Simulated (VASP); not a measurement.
# Na2ICl (Pmm2) in VASP: further runs, part 2 of 2

VASP 6.6.1. Earlier steps stand in the parts before.

## (4) Single point, PBE

Input file INCAR:

```
SYSTEM = Na2ICl
PREC = Accurate
ENCUT = 520
EDIFF = 1E-7
ISMEAR = -1
SIGMA = 0.0184
LREAL = .FALSE.
LASPH = .TRUE.
NELM = 60
ALGO = Normal
ISIF = 2
LWAVE = .FALSE.
LCHARG = .FALSE.
GGA = PE
ISYM = 0
NBANDS = 38
```

Input file KPOINTS:

```
Automatic mesh
0
G
  3 4 3
  0 0 0
```

Input file POSCAR:

```
Na2ICl
1.0
    7.2241800000      0.0000000000      0.0000000000
    0.0000000000      4.4303370000      0.0000000000
    0.0000400000      0.0000000000      7.4696030000
Na I Cl
4 2 2
Direct
    0.5330200000      0.0000000000      0.7436300000
    0.9982400000      0.5000000000      0.7563400000
    0.5330200000      0.0000000000      0.2563800000
    0.9982400000      0.5000000000      0.2436600000
    0.1738600000      0.0000000000      0.5000000000
    0.3570000000      0.5000000000      0.0000000000
    0.6809100000      0.5000000000      0.5000000000
    0.8507200000      0.0000000000      0.0000000000
```

The run is started by

```
> cat potpaw_PBE.64/Na_pv/POTCAR potpaw_PBE.64/I/POTCAR potpaw_PBE.64/Cl/POTCAR > POTCAR
> mpirun -np 1 vasp_std > vasp.out
```

Run time: 3.7 min. Hardware: 1 thread of Intel Xeon Platinum 8488C (Sapphire Rapids), shared host; peak memory 0.38 GiB.

Results (log left out):

| Quantity | Value |
| --- | --- |
| Free energy | -23.8834 eV |
| Pressure | -0.5 GPa |
| Largest force | 0.192 eV/Å |
| Band gap on the k mesh | 3.47 eV |

Forces on the atoms (eV/Å):
```
Na   0.186  0.000 -0.039
Na  -0.188  0.000  0.040
Na   0.186  0.000  0.039
Na  -0.188  0.000 -0.040
I   -0.018  0.000  0.000
I    0.027  0.000  0.000
Cl   0.059  0.000  0.000
Cl  -0.065  0.000  0.000
```

Stress tensor (GPa, compression positive):
```
 0.08  0.00  0.00
 0.00 -0.79  0.00
 0.00  0.00 -0.81
```

Levels at points of the mesh, in eV from the valence-band top:
| k point | band 24 | band 25 | band 26 | band 27 | band 28 | band 29 | band 30 | band 31 | band 32 | band 33 |
| --- | --- | --- | --- | --- | --- | --- | --- | --- | --- | --- |
| (0.00, 0.00, 0.00) | -0.53 | -0.38 | -0.33 | -0.30 | 0.00 | 3.47 | 5.49 | 5.66 | 5.77 | 6.09 |
| (0.00, 0.50, 0.00) | -1.50 | -0.85 | -0.85 | -0.82 | -0.82 | 5.99 | 5.99 | 6.21 | 6.21 | 6.71 |

Caveat: spin-orbit coupling is left out, which moves the levels of the heavy elements.

## (5) Single point, PBE

Input file INCAR:

```
PREC     = Accurate       # precision mode
ENCUT    = 520            # plane-wave cutoff, eV
EDIFF    = 1E-6           # SCF threshold, eV
ISMEAR   = -1             # smearing method
SIGMA    = 0.0184         # smearing width, eV
LREAL    = False          # projectors in reciprocal space
LASPH    = True           # aspherical terms in the spheres
NELM     = 100            # most SCF steps
ALGO     = Normal         # electronic algorithm
ISIF     = 2              # what is computed and relaxed
LWAVE    = False          # write WAVECAR
LCHARG   = False          # write CHGCAR
GGA      = PE             # functional
NBANDS   = 38             # bands
ISYM     = 0
```

Input file KPOINTS:

```
Automatic mesh
0
Gamma
  3 4 3
```

POSCAR is that of step 4.

Potentials or basis: VASP PAW PBE potentials, release 64 (Na_pv, I, Cl).

The run is started by

```
> cat potpaw_PBE.64/Na_pv/POTCAR potpaw_PBE.64/I/POTCAR potpaw_PBE.64/Cl/POTCAR > POTCAR
> mpirun -np 1 vasp_std > vasp.out
```

OUTCAR:

```text
PREC = Accurate
   ENCUT = 520
   EDIFF = 1E-6
   ISMEAR = -1
   LREAL = False
   LASPH = True
   NELM = 100
   ISIF = 2
   GGA = PE
   ISYM = 0

 ion  position               nearest neighbor table
   1  0.533  0.000  0.744-   5 3.17
   2  0.998  0.500  0.756-   6 3.17
   3  0.533  0.000  0.256-   5 3.17
   4  0.998  0.500  0.244-   6 3.17
   5  0.174  0.000  0.500-   3 3.17   1 3.17
   6  0.357  0.500  0.000-   4 3.17   2 3.17
   7  0.681  0.500  0.500-
[... 945 lines left out ...]
  Total        0.1185777     -1.1744358     -1.2171381      0.0000065      0.0000075     -0.0001222
  in kB        0.7946769     -7.8707662     -8.1569463      0.0000437      0.0000501     -0.0008187
  external PRESSURE =      -5.0776785 kB  Pullay stress =       0.0000000 kB

 VOLUME and BASIS-vectors are now :
 -----------------------------------------------------------------------------
  energy-cutoff  :      520.00
  volume of cell :      239.07
      direct lattice vectors                 reciprocal lattice vectors
     7.224180000  0.000000000  0.000000000     0.138424015  0.000000000 -0.000000741
     0.000000000  4.430337000  0.000000000     0.000000000  0.225716464  0.000000000
     0.000040000  0.000000000  7.469603000     0.000000000  0.000000000  0.133875924

 POSITION                                       TOTAL-FORCE (eV/Angst)
 -----------------------------------------------------------------------------------
      3.85066      0.00000      5.55462         0.186339      0.000001     -0.039012
      7.21150      2.21517      5.64956        -0.187834      0.000002      0.039537
      3.85064      0.00000      1.91506         0.186348      0.000002      0.038944
      7.21148      2.21517      1.82004        -0.187848      0.000002     -0.039528
      1.25602      0.00000      3.73480        -0.017535      0.000004      0.000016
      2.57903      2.21517      0.00000         0.027007      0.000001      0.000027
      4.91904      2.21517      3.73480         0.058652     -0.000007      0.000010
      6.14575      0.00000      0.00000        -0.065130     -0.000006      0.000008
 -----------------------------------------------------------------------------------
    total drift:                               -0.001182     -0.000012      0.000014

  FREE ENERGIE OF THE ION-ELECTRON SYSTEM (eV)
  ---------------------------------------------------
  free  energy   TOTEN  =       -23.8834366563 eV

  energy  without entropy=      -23.8834366563  energy(sigma->0) =      -23.88343666
```

Run time: 3.4 min. Hardware: 1 thread of Intel Xeon Platinum 8488C (Sapphire Rapids), shared host; peak memory 0.38 GiB.

What came out:

- Free energy: -23.8834 eV
- Pressure: -0.5 GPa
- Largest force: 0.192 eV/Å
- Band gap on the k mesh: 3.47 eV

Forces on the atoms (eV/Å):
```
Na   0.186  0.000 -0.039
Na  -0.188  0.000  0.040
Na   0.186  0.000  0.039
Na  -0.188  0.000 -0.040
I   -0.018  0.000  0.000
I    0.027  0.000  0.000
Cl   0.059  0.000  0.000
Cl  -0.065  0.000  0.000
```

Stress tensor (GPa, compression positive):
```
 0.08  0.00  0.00
 0.00 -0.79  0.00
 0.00  0.00 -0.82
```

Caveat: spin-orbit coupling is left out, which moves the levels of the heavy elements.
